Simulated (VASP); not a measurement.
Write the native input for VASP 6.6.1 that does the following.

```yaml
Task: single point
Functional: PBEsol
Potentials_or_basis: VASP PAW PBE potentials, release 64 (Ra_sv, Si)
Cutoff: 500 eV
k_mesh: 4 × 4 × 4
Occupations: gaussian, width 0.05 eV
Spin: no spin polarisation
Dipole_correction: no
Further_INCAR_settings: ALGO = Normal; EDIFF = 1e-06; NBANDS = 16
```

The structure of RaSi2 lies in POSCAR:

```
RaSi2
1.0
    4.2632427050      0.0000000000      0.0000000000
   -2.1316213525      3.6920764851      0.0000000000
    0.0000000000      0.0000000000      5.2415803861
Ra Si
1 2
Direct
    0.0000000000      0.0000000000      0.0000000000
    0.3333333333      0.6666666667      0.5000000000
    0.6666666667      0.3333333333      0.5000000000
```

The input as run:

INCAR

```
SYSTEM = RaSi2
ALGO = Normal ; EDIFF = 1E-6
ENCUT = 500 ; GGA = PS
GGA_COMPAT = .False. ; ISIF = 2
ISMEAR = 0 ; LASPH = .True.
LCHARG = .False. ; LREAL = .False.
LWAVE = .False. ; NBANDS = 16
NELM = 120 ; PREC = Accurate
SIGMA = 0.05
```

KPOINTS

```
k-points
0
Gamma
  4 4 4
  0 0 0
```

Potentials or basis: VASP PAW PBE potentials, release 64 (Ra_sv, Si).

Command:

```bash
$ cat potpaw_PBE.64/Ra_sv/POTCAR potpaw_PBE.64/Si/POTCAR > POTCAR
$ mpirun -np 1 vasp_std > vasp.out
```

It gave:

The pressure is -2.9 GPa and the band gap on the k mesh is zero (bands 9 and 10 overlap by 0.82 eV).

Caveat: the k points lie up to 0.43 Å⁻¹ apart, too coarse for converged energies and pressures of a metal; the PAW data sets were made with another functional, which shifts forces and pressure a little; spin-orbit coupling is left out, which moves the levels of the heavy elements.

It took 11 s on 1 thread of Intel(R) Xeon(R) Platinum 8559C (Emerald Rapids), with other jobs on the host, peak memory 0.19 GiB.
